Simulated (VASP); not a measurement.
# Li5NbO5 (C2/c) in VASP: single point with PBEsol

Aim: the single point of Li5NbO5 with PBEsol.

All numbers are computed with VASP 6.6.1; they aren't measurements. Logs are shortened: lines on timing, memory, paths and dates and some standing lists are left out, and cuts for length are marked.

**1. The cell of the first run**

It takes space group C2/c (No. 15, monoclinic). The conventional cell has a = 5.653 Å, b = 9.192 Å, c = 8.945 Å, α = 90.00°, β = 104.45°, γ = 90.00°. Li (site symmetry 1) has 4 O at 1.90 to 2.07 Å and 4 Li at 2.42 to 2.66 Å and 1 Nb at 2.80 Å within 2.9 Å. Within 3.2 Å of Li (site symmetry 1) lie 5 O at 1.95 to 2.31 Å and 8 Li at 2.55 to 3.14 Å and 1 Nb at 2.96 Å. Within 2.7 Å of Li (site symmetry 2) lie 5 O at 1.99 to 2.06 Å and 4 Li at 2.47 to 2.60 Å. Within 2.5 Å of Nb (site symmetry 2) lie 5 O at 1.86 to 2.01 Å. Within 2.5 Å of O (site symmetry 1) lie 1 Nb at 1.90 Å and 4 Li at 1.90 to 2.07 Å. Within 2.9 Å of O (site symmetry 1) lie 5 Li at 1.98 to 2.11 Å and 1 Nb at 2.01 Å and 3 O at 2.69 to 2.89 Å. O (site symmetry 2) has 1 Nb at 1.86 Å and 5 Li at 1.99 to 2.31 Å within 2.5 Å.

**2. Single point, PBEsol**

Input file INCAR:

```
SYSTEM = Li5NbO5
  PREC = Accurate
  ENCUT = 520
  EDIFF = 1E-6
  ISMEAR = 0
  SIGMA = 0.02
  LREAL = Auto
  LASPH = .True.
  NELM = 80
  ALGO = Normal
  ISIF = 2
  LWAVE = .False.
  LCHARG = .False.
  GGA = PS
  NBANDS = 75
```

Input file KPOINTS:

```
regular mesh
0
Gamma
  6 6 4
  0 0 0
```

Input file POSCAR:

```
Li5NbO5
1.0
    2.8265301443     -4.5958592236      0.0015767770
    2.8265301443      4.5958592236      0.0015767770
   -2.2375482476      0.0000000000      8.6603431548
Li Nb O
10 2 10
Direct
    0.0479322811      0.7010144538      0.4398605493
    0.7733823324      0.5455153771      0.0432150868
    0.3315930403      0.6684069597      0.2500000000
    0.7010144538      0.0479322811      0.9398605493
    0.5455153771      0.7733823324      0.5432150868
    0.4544846229      0.2266176676      0.4567849132
    0.2989855462      0.9520677189      0.0601394507
    0.6684069597      0.3315930403      0.7500000000
    0.2266176676      0.4544846229      0.9567849132
    0.9520677189      0.2989855462      0.5601394507
    0.9126554002      0.0873445998      0.2500000000
    0.0873445998      0.9126554002      0.7500000000
    0.9889288446      0.3279792621      0.1065367815
    0.2016308473      0.4260716310      0.4123062179
    0.3279792621      0.9889288446      0.6065367815
    0.4260716310      0.2016308473      0.9123062179
    0.1150157494      0.8849842506      0.2500000000
    0.8849842506      0.1150157494      0.7500000000
    0.5739283690      0.7983691527      0.0876937821
    0.6720207379      0.0110711554      0.3934632185
    0.7983691527      0.5739283690      0.5876937821
    0.0110711554      0.6720207379      0.8934632185
```

Potentials or basis: VASP PAW PBE potentials, release 64 (Li_sv, Nb_sv, O).

The run is started by

```
> cat potpaw_PBE.64/Li_sv/POTCAR potpaw_PBE.64/Nb_sv/POTCAR potpaw_PBE.64/O/POTCAR > POTCAR
> mpirun -np 1 vasp_std > vasp.out
```

OUTCAR:

```text
SYSTEM = Li5NbO5
   PREC = Accurate
   ENCUT = 520
   EDIFF = 1E-6
   ISMEAR = 0
   LREAL = Auto
   LASPH = .True.
   NELM = 80
   ISIF = 2
   GGA = PS

 ion  position               nearest neighbor table
   1  0.048  0.701  0.440-  15 1.90  21 1.98  14 2.00  17 2.07  10 2.42   3 2.47   5 2.55  12 2.80

   2  0.773  0.546  0.043-  22 1.95  16 2.01  13 2.07  19 2.11   4 2.55   8 2.60
   3  0.332  0.668  0.250-  17 1.99  13 2.03  20 2.03  19 2.06  14 2.06   7 2.47   1 2.47   9 2.60
                             5 2.60
   4  0.701  0.048  0.940-  13 1.90  19 1.98  16 2.00  18 2.07   7 2.42   8 2.47   2 2.55  11 2.80

   5  0.546  0.773  0.543-  20 1.95  14 2.01  15 2.07  21 2.11   1 2.55   3 2.60
   6  0.454  0.227  0.457-  15 1.95  21 2.01  20 2.07  14 2.11  10 2.55   8 2.60
   7  0.299  0.952  0.060-  22 1.90  16 1.98  19 2.00  17 2.07   4 2.42   3 2.47   9 2.55  12 2.80

   8  0.668  0.332  0.750-  18 1.99  15 2.03  22 2.03  21 2.06  16 2.06  10 2.47   4 2.47   2 2.60
                             6 2.60
   9  0.227  0.454  0.957-  13 1.95  19 2.01  22 2.07  16 2.11   7 2.55   3 2.60
  10  0.952  0.299  0.560-  20 1.90  14 1.98  21 2.00  18 2.07   1 2.42   8 2.47   6 2.55  11 2.80

  11  0.913  0.087  0.250-  17 1.86  13 1.90  20 1.90  19 2.01  14 2.01  10 2.80   4 2.80
  12  0.087  0.913  0.750-  18 1.86  15 1.90  22 1.90  21 2.01  16 2.01   7 2.80   1 2.80
  13  0.989  0.328  0.107-  11 1.90   4 1.90   9 1.95   3 2.03   2 2.07
  14  0.202  0.426  0.412-  10 1.98   1 2.00  11 2.01   5 2.01   3 2.06   6 2.11
  15  0.328  0.989  0.607-  12 1.90   1 1.90   6 1.95   8 2.03   5 2.07
  16  0.426  0.202  0.912-   7 1.98   4 2.00  12 2.01   2 2.01   8 2.06   9 2.11
  17  0.115  0.885  0.250-  11 1.86   3 1.99   7 2.07   1 2.07
  18  0.885  0.115  0.750-  12 1.86   8 1.99  10 2.07   4 2.07
  19  0.574  0.798  0.088-   4 1.98   7 2.00  11 2.01   9 2.01   3 2.06   2 2.11
  20  0.672  0.011  0.393-  11 1.90  10 1.90   5 1.95   3 2.03   6 2.07
  21  0.798  0.574  0.588-   1 1.98  10 2.00  12 2.01   6 2.01   8 2.06   5 2.11
  22  0.011  0.672  0.893-  12 1.90   7 1.90   2 1.95   8 2.03   9 2.07

  LATTYP: Found a base centered monoclinic cell.
 ALAT       =     5.6530611682
 B/A-ratio  =     1.6259718715
 C/A-ratio  =     1.5822804866
 COS(beta)  =    -0.2496125810

  Lattice vectors:

 A1 = (   2.8265301443,  -4.5958592236,   0.0015767770)
 A2 = (   2.8265301443,   4.5958592236,   0.0015767770)
 A3 = (  -2.2375482476,   0.0000000000,   8.6603431548)

Analysis of symmetry for initial positions (statically):
=====================================================================
 Subroutine PRICEL returns:
 Original cell was already a primitive cell.

 Routine SETGRP: Setting up the symmetry group for a
 base centered monoclinic supercell.

 Subroutine GETGRP returns: Found  4 space group operations
 (whereof  2 operations were pure point group operations)
 out of a pool of  4 trial point group operations.

The static configuration has the point symmetry S_2 .
 The point group associated with its full space group is C_2h.

Analysis of symmetry for dynamics (positions and initial velocities):
=====================================================================
 Subroutine PRICEL returns:
 Original cell was already a primitive cell.

 Routine SETGRP: Setting up the symmetry group for a
 base centered monoclinic supercell.

 Subroutine GETGRP returns: Found  4 space group operations
 (whereof  2 operations were pure point group operations)
 out of a pool of  4 trial point group operations.

The dynamic configuration has the point symmetry S_2 .
 The point group associated with its full space group is C_2h.

 Subroutine INISYM returns: Found  4 space group operations
 (whereof  2 operations are pure point group operations),
 and found     1 'primitive' translations

----------------------------------------------------------------------------------------

                                     Primitive cell

  volume of cell :     225.0339

  direct lattice vectors                    reciprocal lattice vectors
     2.826530144 -4.595859224  0.001576777     0.176869844 -0.108793585  0.045697359
     2.826530144  4.595859224  0.001576777     0.176869844  0.108793585  0.045697359
    -2.237548248  0.000000000  8.660343155    -0.000064405  0.000000000  0.115452226

  length of vectors
     5.395479325  5.395479325  8.944728376     0.212619929  0.212619929  0.115452243

  position of ions in fractional coordinates (direct lattice)
     0.047932281  0.701014454  0.439860549
     0.773382332  0.545515377  0.043215087
     0.331593040  0.668406960  0.250000000
     0.701014454  0.047932281  0.939860549
     0.545515377  0.773382332  0.543215087
     0.454484623  0.226617668  0.456784913
[... 14 lines left out ...]
     0.798369153  0.573928369  0.587693782
     0.011071155  0.672020738  0.893463219

  ion indices of the primitive-cell ions
   primitive index   ion index
                 1           1
                 2           2
                 3           3
                 4           4
                 5           5
                 6           6
[... 14 lines left out ...]
                21          21
                22          22

----------------------------------------------------------------------------------------

 KPOINTS: regular mesh

Automatic generation of k-mesh.
 Grid dimensions read from file:
 generate k-points for:    6    6    4

 Generating k-lattice:

  Cartesian coordinates                     Fractional coordinates (reciprocal lattice)
     0.029478307 -0.018132264  0.007616226     0.166666667 -0.000000000  0.000000000
     0.029478307  0.018132264  0.007616226    -0.000000000  0.166666667  0.000000000
    -0.000016101  0.000000000  0.028863056     0.000000000  0.000000000  0.250000000

  Length of vectors
     0.035436655  0.035436655  0.028863061

  Shift w.r.t. Gamma in fractional coordinates (k-lattice)
     0.000000000  0.000000000  0.000000000

 Subroutine IBZKPT returns following result:
 ===========================================

 Found     47 irreducible k-points:

 Following reciprocal coordinates:
            Coordinates               Weight
  0.000000  0.000000  0.000000      1.000000
  0.166667 -0.000000 -0.000000      4.000000
  0.333333 -0.000000  0.000000      4.000000
  0.500000 -0.000000  0.000000      2.000000
  0.166667  0.166667 -0.000000      2.000000
  0.333333  0.166667  0.000000      4.000000
[... 16 lines left out ...]
 -0.333333  0.166667  0.250000      4.000000
 -0.166667  0.166667  0.250000      4.000000
 [... further k-points ...]
   k-points           NKPTS =     47   k-points in BZ     NKDIM =     47   number of bands    NBANDS=     75
   number of dos      NEDOS =    301   number of ions     NIONS =     22
   total plane-waves  NPLWV = 112000
   dimension x,y,z NGX =    40 NGY =   40 NGZ =   70
   dimension x,y,z NGXF=    80 NGYF=   80 NGZF=  140
   ions per type =              10   2  10
   NGX,Y,Z   is equivalent  to a cutoff of  12.32, 12.32, 13.01 a.u.
   NGXF,Y,Z  is equivalent  to a cutoff of  24.65, 24.65, 26.02 a.u.
 SYSTEM =  Li5NbO5
   PREC   = accura    normal or accurate (medium, high low for compatibility)
   ISTART =      0    job   : 0-new  1-cont  2-samecut
   ICHARG =      2    charge: 1-file 2-atom 10-const
   ISPIN  =      1    spin polarized calculation?
   LNONCOLLINEAR =      F non collinear calculations
   LSORBIT =      F    spin-orbit coupling
   LASPH  =      T    aspherical Exc in radial PAW
   ENCUT  =  520.0 eV  38.22 Ry    6.18 a.u.  10.03 10.03 16.63*2*pi/ulx,y,z
   NELM   =     80;   NELMIN=  2; NELMDL= -5     # of ELM steps
   EDIFF  = 0.1E-05   stopping-criterion for ELM
   LREAL  =      T    real-space projection
   EDIFFG = 0.1E-04   stopping-criterion for IOM
   NSW    =      0    number of steps for IOM
   IBRION =     -1    ionic relax: 0-MD 1-quasi-New 2-CG
   NFREE  =      0    steps in history (QN), initial steepest desc. (CG)
   ISIF   =      2    stress and relaxation
   ISYM   =      2    0-nonsym 1-usesym 2-fastsym
   POTIM  = 0.5000    time-step for ionic-motion
   TEBEG  =    0.0;   TEEND  =   0.0 temperature during run
   PSTRESS=    0.0 pullay stress
   NELECT =     116.0000    total number of electrons
   NUPDOWN=      -1.0000    fix difference up-down
   EMIN   =  10.00;   EMAX   =-10.00  energy-range for DOS
   EFERMI =   0.00;   METHOD = LEGACY
   ISMEAR =     0;   SIGMA  =   0.02  broadening in eV -4-tet -1-fermi 0-gaus
   EFERMI_NEDOS =   21; number of points for ismear=-14 and -15
   IALGO  =     38    algorithm
   IMIX   =      4    mixing-type and parameters
     AMIX     =   0.40;   BMIX     =  1.00
     AMIX_MAG =   1.60;   BMIX_MAG =  1.00
  volume/ion in A,a.u.               =      10.23        69.03
  Fermi-wavevector in a.u.,A,eV,Ry     =   1.312638  2.480525 23.443074  1.723017
  Thomas-Fermi vector in A             =   2.443016
   LORBIT       =      0    0 simple, 1 ext, 2 COOP (PROOUT), +10 PAW based schemes
   GGA     = PS    functional components
   LHFCALC =     F    Hartree Fock is set to
   AEXX    =    0.0000 exact exchange contribution
   IVDW    =     0    specifies the selected vdW correction
   LEPSILON=     F    determine dielectric tensor
   LRPA    =     F    only Hartree local field effects (RPA)
 non-spin polarized calculation
 Gauss-broadening in eV      SIGMA  =   0.02
  energy-cutoff  :      520.00
  volume of cell :      225.03
 maximum number of plane-waves:      6116
   NGX = 21   NGY = 21   NGZ = 33

 number of electron     116.0000024 magnetization

 Free energy of the ion-electron system (eV)
  ---------------------------------------------------
  ext. energy  EPLUGINS =         0.00000000
  ---------------------------------------------------
  free energy    TOTEN  =      -144.25772243 eV

  energy without entropy =     -144.25772243  energy(sigma->0) =     -144.25772243

 E-fermi :   2.1118     XC(G=0):  -9.8694

 val. band max:        1.9341141063   @ k =   0.5000   0.5000   0.2500
 cond. band min:       5.8914600007   @ k =   0.0000   0.0000   0.0000
 fundamental gap:      3.9573458945
 Fermi energy:         2.1118322089

 k-point     1 :       0.0000    0.0000    0.0000
  band No.  band energies     occupation
      1     -51.8958      2.00000
      2     -51.8956      2.00000
      3     -40.3233      2.00000
      4     -40.3212      2.00000
      5     -40.2805      2.00000
      6     -40.2785      2.00000
[... 62 lines left out ...]
     69       9.5748      0.00000
     70      10.0428      0.00000

 k-point     2 :       0.1667   -0.0000   -0.0000
  band No.  band energies     occupation
      1     -51.8958      2.00000
      2     -51.8956      2.00000
      3     -40.3224      2.00000
      4     -40.3206      2.00000
      5     -40.2810      2.00000
      6     -40.2791      2.00000
[... 62 lines left out ...]
     69       9.5711      0.00000
     70       9.9237      0.00000

 k-point     3 :       0.3333   -0.0000    0.0000
  band No.  band energies     occupation
      1     -51.8957      2.00000
      2     -51.8956      2.00000
      3     -40.3206      2.00000
      4     -40.3194      2.00000
      5     -40.2819      2.00000
      6     -40.2805      2.00000
[... 1522 lines left out ...]
     69       9.7717      0.00000
     70      10.0694      0.00000

 k-point    24 :      -0.1667    0.1667    0.2500
  band No.  band energies     occupation
      1     -51.8957      2.00000
      2     -51.8957      2.00000
      3     -40.3226      2.00000
      4     -40.3211      2.00000
      5     -40.2804      2.00000
      6     -40.2789      2.00000
[... 62 lines left out ...]
     69       9.8621      0.00000
     70      10.0234      0.00000

 [... further k-points ...]

 [bands above 70 left out]

------------------------ aborting loop because EDIFF is reached ----------------------------------------

  FORCE on cell =-STRESS in cart. coord.  units (eV):
  Direction    XX          YY          ZZ          XY          YZ          ZX
  --------------------------------------------------------------------------------------
  -------------------------------------------------------------------------------------
  Total        0.0224822     -0.0357926      0.0350981      0.0000000      0.0000000     -0.0623560
  in kB        0.1600667     -0.2548328      0.2498883      0.0000000      0.0000000     -0.4439567
  external PRESSURE =       0.0517074 kB  Pullay stress =       0.0000000 kB

 VOLUME and BASIS-vectors are now :
 -----------------------------------------------------------------------------
  energy-cutoff  :      520.00
  volume of cell :      225.03
      direct lattice vectors                 reciprocal lattice vectors
     2.826530144 -4.595859224  0.001576777     0.176869844 -0.108793585  0.045697359
     2.826530144  4.595859224  0.001576777     0.176869844  0.108793585  0.045697359
    -2.237548248  0.000000000  8.660343155    -0.000064405  0.000000000  0.115452226

 POSITION                                       TOTAL-FORCE (eV/Angst)
 -----------------------------------------------------------------------------------
      1.13271      3.00147      3.81052        -0.008069      0.005910     -0.033782
      3.63121     -1.04724      0.37634        -0.001577      0.006589      0.013524
      2.26714      1.54795      2.16666        -0.000000     -0.002715     -0.000000
      0.01394     -3.00147      8.14070        -0.008069     -0.005910     -0.033782
      2.51243      1.04724      4.70651        -0.001577     -0.006589      0.013524
      0.90308     -1.04724      3.95699         0.001577      0.006589     -0.013524
[... 14 lines left out ...]
      2.56385     -1.03150      5.09179         0.013433      0.014689      0.019045
     -0.06839      3.03763      7.73878        -0.005816     -0.000836     -0.020679
 -----------------------------------------------------------------------------------
    total drift:                               -0.000000     -0.000000     -0.000000

  FREE ENERGIE OF THE ION-ELECTRON SYSTEM (eV)
  ---------------------------------------------------
  free  energy   TOTEN  =      -144.2577224267 eV

  energy  without entropy=     -144.2577224267  energy(sigma->0) =     -144.25772243
```

It took 45 min on 1 thread of AMD EPYC 7R13, shared host; peak memory 0.64 GiB.

Results:

| Quantity | Value |
| --- | --- |
| Free energy | -144.2577 eV |
| Largest force | 0.035 eV/Å |
| Band gap on the k mesh | 3.96 eV (least direct gap 4.02 eV) |

Forces on the atoms (eV/Å):
```
Li  -0.008  0.006 -0.034
Li  -0.002  0.007  0.014
Li   0.000 -0.003  0.000
Li  -0.008 -0.006 -0.034
Li  -0.002 -0.007  0.014
Li   0.002  0.007 -0.014
Li   0.008  0.006  0.034
Li   0.000  0.003  0.000
Li   0.002 -0.007 -0.014
Li   0.008 -0.006  0.034
Nb   0.000  0.007  0.000
Nb   0.000 -0.007  0.000
O    0.006  0.001  0.021
O   -0.013 -0.015 -0.019
O    0.006 -0.001  0.021
O   -0.013  0.015 -0.019
O    0.000 -0.004  0.000
O    0.000  0.004  0.000
O    0.013 -0.015  0.019
O   -0.006  0.001 -0.021
O    0.013  0.015  0.019
O   -0.006 -0.001 -0.021
```

Caveat: the cutoff is under 1.25 times the usual one of these potentials, so pressure, stress and relaxed cells hold a basis-set (Pulay) error; the PAW data sets were made with another functional, which shifts forces and pressure a little. A k mesh can miss the band edges.
